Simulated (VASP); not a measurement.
# HfN (Imm2) in VASP: single point with r2SCAN

Aim: the single point of HfN with r2SCAN.

Everything below comes from runs of VASP 6.6.1. Logs are shortened: lines on timing, memory, paths and dates and some standing lists are left out, and cuts for length are marked.

### Step 1. The cell of the first run

It takes space group Imm2 (No. 44, orthorhombic). Conventional cell: a = 3.200 Å, b = 4.525 Å, c = 3.200 Å, α = 90.00°, β = 90.00°, γ = 90.00°. Within 2.7 Å of Hf (site symmetry mm2) lie 6 N at 1.94 to 2.64 Å. N (site symmetry mm2) has 6 Hf at 1.94 to 2.64 Å within 2.7 Å.

### Step 2. Single point, r2SCAN (all Hf atoms moved -0.500 Å, as atom 1 along Cartesian [1 1 0])

POSCAR reads:

```
HfN
1.0
    0.0000000000      2.2626988803      2.2626988803
    2.2626988803      0.0000000000      2.2626988803
    2.2626988803      2.2626988803      0.0000000000
Hf N
1 1
Direct
    0.0000000000      0.0000000000     -0.1562529569
    0.5000000000      0.5000000000      0.5000000000
```

INCAR.step1 reads:

```
  PREC = Accurate
  ENCUT = 520
  ISMEAR = 0
  SIGMA = 0.15
  LREAL = F
  LASPH = T
  NELM = 80
  NBANDS = 14
  GGA = PE
  ALGO = Normal
  EDIFF = 1E-4
  LWAVE = T
  LCHARG = F
```

INCAR.step2 reads:

```
  PREC = Accurate
  ENCUT = 520
  EDIFF = 1E-6
  ISMEAR = 0
  SIGMA = 0.15
  LREAL = F
  LASPH = T
  NELM = 80
  ALGO = Normal
  ISIF = 2
  LWAVE = F
  LCHARG = F
  METAGGA = R2SCAN
  LMIXTAU = T
  NBANDS = 14
  ISTART = 1
```

KPOINTS reads:

```
regular mesh
0
Gamma
  22 22 22
```

Potentials or basis: VASP PAW PBE potentials, release 64 (Hf_pv, N).

Run with:

```
$ cat potpaw_PBE.64/Hf_pv/POTCAR potpaw_PBE.64/N/POTCAR > POTCAR
$ cp INCAR.step1 INCAR
$ mpirun -np 1 vasp_std > vasp.out
$ cp INCAR.step2 INCAR
$ mpirun -np 1 vasp_std > vasp.out
```

OUTCAR:

```text
PREC = Accurate
   ENCUT = 520
   EDIFF = 1E-6
   ISMEAR = 0
   LREAL = F
   LASPH = T
   NELM = 80
   ISIF = 2
   METAGGA = R2SCAN
   ISTART = 1

 ion  position               nearest neighbor table
   1  0.000  0.000  0.844-   2 1.94   2 1.94   2 2.32   2 2.32   2 2.64   2 2.64
   2  0.500  0.500  0.500-   1 1.94   1 1.94   1 2.32   1 2.32   1 2.64   1 2.64

  LATTYP: Found a face centered cubic cell.
 ALAT       =     4.5253977606

  Lattice vectors:

 A1 = (   0.0000000000,   2.2626988803,   2.2626988803)
 A2 = (   2.2626988803,   0.0000000000,   2.2626988803)
 A3 = (   2.2626988803,   2.2626988803,   0.0000000000)

Analysis of symmetry for initial positions (statically):
=====================================================================
 Subroutine PRICEL returns:
 Original cell was already a primitive cell.

 Routine SETGRP: Setting up the symmetry group for a
 face centered cubic supercell.

 Subroutine GETGRP returns: Found  4 space group operations
 (whereof  4 operations were pure point group operations)
 out of a pool of 48 trial point group operations.

The static configuration has the point symmetry C_2v.

Analysis of symmetry for dynamics (positions and initial velocities):
=====================================================================
 Subroutine PRICEL returns:
 Original cell was already a primitive cell.

 Routine SETGRP: Setting up the symmetry group for a
 face centered cubic supercell.

 Subroutine GETGRP returns: Found  4 space group operations
 (whereof  4 operations were pure point group operations)
 out of a pool of 48 trial point group operations.

The dynamic configuration has the point symmetry C_2v.

 Subroutine INISYM returns: Found  4 space group operations
 (whereof  4 operations are pure point group operations),
 and found     1 'primitive' translations

----------------------------------------------------------------------------------------

                                     Primitive cell

  volume of cell :      23.1692

  direct lattice vectors                    reciprocal lattice vectors
     0.000000000  2.262698880  2.262698880    -0.220975051  0.220975051  0.220975051
     2.262698880  0.000000000  2.262698880     0.220975051 -0.220975051  0.220975051
     2.262698880  2.262698880  0.000000000     0.220975051  0.220975051 -0.220975051

  length of vectors
     3.199939444  3.199939444  3.199939444     0.382740015  0.382740015  0.382740015

  position of ions in fractional coordinates (direct lattice)
     0.000000000  0.000000000  0.843747043
     0.500000000  0.500000000  0.500000000

  ion indices of the primitive-cell ions
   primitive index   ion index
                 1           1
                 2           2

----------------------------------------------------------------------------------------

 KPOINTS: regular mesh

Automatic generation of k-mesh.
 Grid dimensions read from file:
 generate k-points for:   22   22   22

 Generating k-lattice:

  Cartesian coordinates                     Fractional coordinates (reciprocal lattice)
    -0.010044320  0.010044320  0.010044320     0.045454545  0.000000000  0.000000000
     0.010044320 -0.010044320  0.010044320     0.000000000  0.045454545  0.000000000
     0.010044320  0.010044320 -0.010044320     0.000000000  0.000000000  0.045454545

  Length of vectors
     0.017397273  0.017397273  0.017397273

  Shift w.r.t. Gamma in fractional coordinates (k-lattice)
     0.000000000  0.000000000  0.000000000

 Subroutine IBZKPT returns following result:
 ===========================================

 Found   1530 irreducible k-points:

 Following reciprocal coordinates:
            Coordinates               Weight
  0.000000  0.000000  0.000000      1.000000
  0.045455  0.000000  0.000000      4.000000
  0.000000  0.000000  0.045455      4.000000
  0.090909  0.000000  0.000000      4.000000
  0.000000  0.000000  0.090909      4.000000
  0.136364  0.000000  0.000000      4.000000
[... 16 lines left out ...]
  0.000000  0.000000  0.500000      2.000000
  0.045455  0.045455  0.000000      2.000000
 [... further k-points ...]
   k-points           NKPTS =   1530   k-points in BZ     NKDIM =   1530   number of bands    NBANDS=     14
   number of dos      NEDOS =    301   number of ions     NIONS =      2
   total plane-waves  NPLWV =  13824
   dimension x,y,z NGX =    24 NGY =   24 NGZ =   24
   dimension x,y,z NGXF=    48 NGYF=   48 NGZF=   48
   ions per type =               1   1
   NGX,Y,Z   is equivalent  to a cutoff of  12.47, 12.47, 12.47 a.u.
   NGXF,Y,Z  is equivalent  to a cutoff of  24.94, 24.94, 24.94 a.u.
 SYSTEM =  unknown system
   PREC   = accura    normal or accurate (medium, high low for compatibility)
   ISTART =      1    job   : 0-new  1-cont  2-samecut
   ICHARG =      0    charge: 1-file 2-atom 10-const
   ISPIN  =      1    spin polarized calculation?
   LNONCOLLINEAR =      F non collinear calculations
   LSORBIT =      F    spin-orbit coupling
   LASPH  =      T    aspherical Exc in radial PAW
   ENCUT  =  520.0 eV  38.22 Ry    6.18 a.u.   5.95  5.95  5.95*2*pi/ulx,y,z
   NELM   =     80;   NELMIN=  2; NELMDL=  0     # of ELM steps
   EDIFF  = 0.1E-05   stopping-criterion for ELM
   LREAL  =      F    real-space projection
   EDIFFG = 0.1E-04   stopping-criterion for IOM
   NSW    =      0    number of steps for IOM
   IBRION =     -1    ionic relax: 0-MD 1-quasi-New 2-CG
   NFREE  =      0    steps in history (QN), initial steepest desc. (CG)
   ISIF   =      2    stress and relaxation
   ISYM   =      2    0-nonsym 1-usesym 2-fastsym
   POTIM  = 0.5000    time-step for ionic-motion
   TEBEG  =    0.0;   TEEND  =   0.0 temperature during run
   PSTRESS=    0.0 pullay stress
   NELECT =      15.0000    total number of electrons
   NUPDOWN=      -1.0000    fix difference up-down
   EMIN   =  10.00;   EMAX   =-10.00  energy-range for DOS
   EFERMI =   0.00;   METHOD = LEGACY
   ISMEAR =     0;   SIGMA  =   0.15  broadening in eV -4-tet -1-fermi 0-gaus
   EFERMI_NEDOS =   21; number of points for ismear=-14 and -15
   IALGO  =     38    algorithm
   IMIX   =      4    mixing-type and parameters
     AMIX     =   0.40;   BMIX     =  1.00
     AMIX_MAG =   1.60;   BMIX_MAG =  1.00
  volume/ion in A,a.u.               =      11.58        78.18
  Fermi-wavevector in a.u.,A,eV,Ry     =   1.416234  2.676295 27.289478  2.005720
  Thomas-Fermi vector in A             =   2.537590
   LORBIT       =      0    0 simple, 1 ext, 2 COOP (PROOUT), +10 PAW based schemes
   METAGGA = R2SCAN    functional components
   LHFCALC =     F    Hartree Fock is set to
   AEXX    =    0.0000 exact exchange contribution
   IVDW    =     0    specifies the selected vdW correction
   LEPSILON=     F    determine dielectric tensor
   LRPA    =     F    only Hartree local field effects (RPA)
 non-spin polarized calculation
 Gauss-broadening in eV      SIGMA  =   0.15
  energy-cutoff  :      520.00
  volume of cell :       23.17
 maximum number of plane-waves:       636
   NGX = 11   NGY = 11   NGZ = 11

 number of electron      15.0000001 magnetization

 Free energy of the ion-electron system (eV)
  ---------------------------------------------------
  ext. energy  EPLUGINS =         0.00000000
  ---------------------------------------------------
  free energy    TOTEN  =       -56.82200814 eV

  energy without entropy =      -56.81393925  energy(sigma->0) =      -56.81797370

 E-fermi :   8.4203     XC(G=0): -13.4328

 val. band max:        8.4199951949   @ k =  -0.2727   0.0909   0.0000
 cond. band min:       8.4274492384   @ k =  -0.3636   0.2727   0.1364
 fundamental gap:      0.0074540435
 Fermi energy:         8.4202672202

 k-point     1 :       0.0000    0.0000    0.0000
  band No.  band energies     occupation
      1     -23.9529      2.00000
      2     -23.8807      2.00000
      3     -23.7231      2.00000
      4     -10.2221      2.00000
      5       2.7792      2.00000
      6       3.3158      2.00000
      7       3.3335      2.00000
      8       8.1446      1.99065
      9       9.7253      0.00000
     10       9.9334      0.00000
     11      10.6236      0.00000
     12      12.9890      0.00000
     13      13.4819      0.00000
     14      18.0540      0.00000

 k-point     2 :       0.0455    0.0000    0.0000
  band No.  band energies     occupation
      1     -23.9607      2.00000
      2     -23.8953      2.00000
      3     -23.7306      2.00000
      4     -10.1703      2.00000
      5       2.6685      2.00000
      6       3.3022      2.00000
      7       3.3652      2.00000
      8       8.1217      1.99512
      9       9.6796      0.00000
     10       9.8522      0.00000
     11      10.7495      0.00000
     12      12.9140      0.00000
     13      13.8665      0.00000
     14      18.2115      0.00000

 k-point     3 :       0.0000    0.0000    0.0455
  band No.  band energies     occupation
      1     -23.9684      2.00000
      2     -23.8827      2.00000
      3     -23.7309      2.00000
      4     -10.1801      2.00000
      5       2.6634      2.00000
      6       3.2691      2.00000
      7       3.3446      2.00000
      8       8.1914      1.96903
      9       9.6103      0.00000
     10       9.9752      0.00000
     11      10.7037      0.00000
     12      13.1747      0.00000
     13      13.5874      0.00000
     14      18.2392      0.00000
[... 324 lines left out ...]
 k-point    23 :       0.0000    0.0000    0.5000
  band No.  band energies     occupation
      1     -24.8510      2.00000
      2     -23.9760      2.00000
      3     -23.8737      2.00000
      4      -8.1141      2.00000
      5      -0.4878      2.00000
      6       1.4780      2.00000
      7       1.8854      2.00000
      8      10.3699      0.00000
      9      11.9024      0.00000
     10      12.9319      0.00000
     11      14.2562      0.00000
     12      17.3148      0.00000
     13      18.2712      0.00000
     14      19.4980      0.00000

 k-point    24 :       0.0455    0.0455    0.0000
  band No.  band energies     occupation
      1     -23.9618      2.00000
      2     -23.8873      2.00000
      3     -23.7425      2.00000
      4     -10.1670      2.00000
      5       2.5620      2.00000
      6       3.3037      2.00000
      7       3.4249      2.00000
      8       8.2352      1.91897
      9       9.6125      0.00000
     10       9.7285      0.00000
     11      10.7901      0.00000
     12      13.3676      0.00000
     13      13.5421      0.00000
     14      18.2961      0.00000

 [... further k-points ...]

------------------------ aborting loop because EDIFF is reached ----------------------------------------

  FORCE on cell =-STRESS in cart. coord.  units (eV):
  Direction    XX          YY          ZZ          XY          YZ          ZX
  --------------------------------------------------------------------------------------
  -------------------------------------------------------------------------------------
  Total        6.0783712      6.0783712      0.4234436     -1.6824170      0.0000000      0.0000000
  in kB      420.3272237    420.3272237     29.2816718   -116.3413123      0.0000000      0.0000000
  external PRESSURE =     289.9787064 kB  Pullay stress =       0.0000000 kB

 VOLUME and BASIS-vectors are now :
 -----------------------------------------------------------------------------
  energy-cutoff  :      520.00
  volume of cell :       23.17
      direct lattice vectors                 reciprocal lattice vectors
     0.000000000  2.262698880  2.262698880    -0.220975051  0.220975051  0.220975051
     2.262698880  0.000000000  2.262698880     0.220975051 -0.220975051  0.220975051
     2.262698880  2.262698880  0.000000000     0.220975051  0.220975051 -0.220975051

 POSITION                                       TOTAL-FORCE (eV/Angst)
 -----------------------------------------------------------------------------------
      1.90915      1.90915      0.00000         3.836959      3.836959     -0.000000
      2.26270      2.26270      2.26270        -3.836959     -3.836959      0.000000
 -----------------------------------------------------------------------------------
    total drift:                               -0.000048     -0.000048     -0.000001

  FREE ENERGIE OF THE ION-ELECTRON SYSTEM (eV)
  ---------------------------------------------------
  free  energy   TOTEN  =       -56.8220081420 eV

  energy  without entropy=      -56.8139392497  energy(sigma->0) =      -56.81797370
```

Run time: 20 min. Hardware: 1 thread of AMD EPYC 7R13 (Zen 3), shared host; peak memory 0.55 GiB.

What came out:

```yaml
Free_energy: -56.8220 eV
Pressure: 29.0 GPa
Largest_force: 5.426 eV/Å
Band_gap_on_the_k_mesh: zero (an odd number of electrons rules out a gap without spin polarisation)
```

Forces on the atoms (eV/Å):
```
Hf   3.837  3.837  0.000
N   -3.837 -3.837  0.000
```

Caveat: the cell differs from its parent crystal (all Hf atoms moved -0.500 Å, as atom 1 along Cartesian [1 1 0]); the stress differs along the axes, from 3 to 42 GPa; the PAW data sets were made with another functional, which shifts forces and pressure a little; spin-orbit coupling is left out, which moves the levels of the heavy elements; an odd number of electrons without spin polarisation forces a metal; a magnetic or distorted state may lie lower.
